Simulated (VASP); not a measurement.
Crystal: ZnO.

```xyz
4
Lattice="1.6250 -2.8146 0.0000 1.6250 2.8146 0.0000 0.0000 0.0000 5.2070" Properties=species:S:1:pos:R:3 pbc="T T T"
Zn    1.6250    0.9382    0.0000
Zn    1.6250   -0.9382    2.6035
O     1.6250    0.9382    1.9891
O     1.6250   -0.9382    4.5926
```

```yaml
Program: VASP 6.6.1
Task: relaxation of cell and atoms
Functional: PBE
Potentials_or_basis: VASP PAW PBE potentials, release 64 (Zn, O)
Cutoff: 600 eV
k_mesh: 6 × 6 × 4
Occupations: gaussian, width 0.01 eV
Spin: no spin polarisation
```

At the start: pressure 5.7 GPa; volume 11.91 Å³/atom.

Problem. Where does the relaxation end?

Solution. Over 9 steps the energy falls by 8.5 meV/atom and the volume is 12.40 Å³/atom (+4.1 %); space group P6_3mc (No. 186, to 0.1 Å) before and after.

Step by step:
| step | energy change (eV) | largest force (eV/Å) | pressure (GPa) | volume (Å³) |
| --- | --- | --- | --- | --- |
| 1 | 0.0000 | 0.0329 | 5.68 | 47.63 |
| 2 | -0.0253 | 0.0199 | -2.48 | 50.60 |
| 3 | -0.0333 | 0.0237 | 0.03 | 49.58 |
| 4 | -0.0333 | 0.0235 | -0.10 | 49.62 |
| 5 | -0.0335 | 0.0221 | -0.07 | 49.62 |
| 6 | -0.0338 | 0.0175 | -0.08 | 49.63 |
| 7 | -0.0338 | 0.0164 | -0.08 | 49.63 |
| 8 | -0.0339 | 0.0091 | 0.08 | 49.56 |
| 9 | -0.0339 | 0.0006 | 0.01 | 49.58 |

Final structure:
```xyz
4
Lattice="1.6431 -2.8459 0.0000 1.6431 2.8459 0.0000 0.0000 0.0000 5.3020" Properties=species:S:1:pos:R:3 pbc="T T T"
Zn    1.6431    0.9486    0.0075
Zn    1.6431   -0.9486    2.6585
O     1.6431    0.9486    2.0179
O     1.6431   -0.9486    4.6689
```

Cost: the PBE cell relaxation behind this (4 atoms in its input) took 2.7 min of wall time on one MPI rank of Intel Xeon 8481C. Launch command: `mpirun -np 1 vasp_std > vasp.out`. The host was shared, so the time is rough.
